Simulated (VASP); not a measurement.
## As: electric field gradients with PBE

As:

```
As
1.0
     1.82500   -5.50000    0.00000
     1.82500    5.50000    0.00000
     0.00000    0.00000    4.47000
As
4
Direct
  0.11000 0.89000 0.94000
  0.61000 0.39000 0.56000
  0.89000 0.11000 0.06000
  0.39000 0.61000 0.44000
```

- Program: VASP 6.6.1
- Task: electric field gradients
- Functional: PBE
- Potentials or basis: VASP PAW PBE potentials, release 64 (As_d)
- Cutoff: 400 eV
- k mesh: 12 × 12 × 9
- Occupations: fermi-dirac, width 0.05 eV
- Spin: no spin polarisation
- Dipole correction: no
- Further INCAR settings: ALGO = Normal; EDIFF = 1e-08; NBANDS = 38

The pressure is 2.8 GPa. The largest force is 0.131 eV/Å, the band gap on the k mesh is zero (bands 30 and 31 overlap by 0.12 eV) and the largest electric field gradient by atom is As -95.7 V/Å².

Forces on the atoms (eV/Å):
```
As   0.000 -0.124 -0.045
As   0.000 -0.124  0.045
As   0.000  0.124  0.045
As   0.000  0.124 -0.045
```

Stress tensor (GPa, compression positive):
```
3.71 0.00 0.00
0.00 2.66 0.00
0.00 0.00 2.12
```

Levels at points of the mesh, in eV from the Fermi level:
| k point | band 28 | band 29 | band 30 | band 31 | band 32 | band 33 |
| --- | --- | --- | --- | --- | --- | --- |
| (0.00, 0.00, 0.00) | -2.23 | -1.86 | -1.05 | 1.98 | 2.07 | 2.53 |
| (0.50, 0.00, 0.00) | -2.51 | -2.35 | -2.35 | 0.87 | 0.87 | 1.06 |
| (0.50, 0.50, 0.00) | -1.67 | -1.26 | -0.32 | 0.13 | 1.99 | 2.42 |

Electric field gradients, principal values (V/Å²):
| atom | least | middle | greatest (by size) |
| --- | --- | --- | --- |
| 1 As | 44.930 | 50.737 | -95.667 |
| 2 As | 44.930 | 50.737 | -95.667 |
| 3 As | 44.930 | 50.737 | -95.667 |
| 4 As | 44.930 | 50.737 | -95.667 |

Wall time 11 min on 1 thread of Intel(R) Xeon(R) Platinum 8488C (Sapphire Rapids), with other jobs on the host, peak memory 0.45 GiB.

Caveat: without QUAD_EFG the Cq values of the log hold for a quadrupole moment of 1 mb, not for the nuclei.
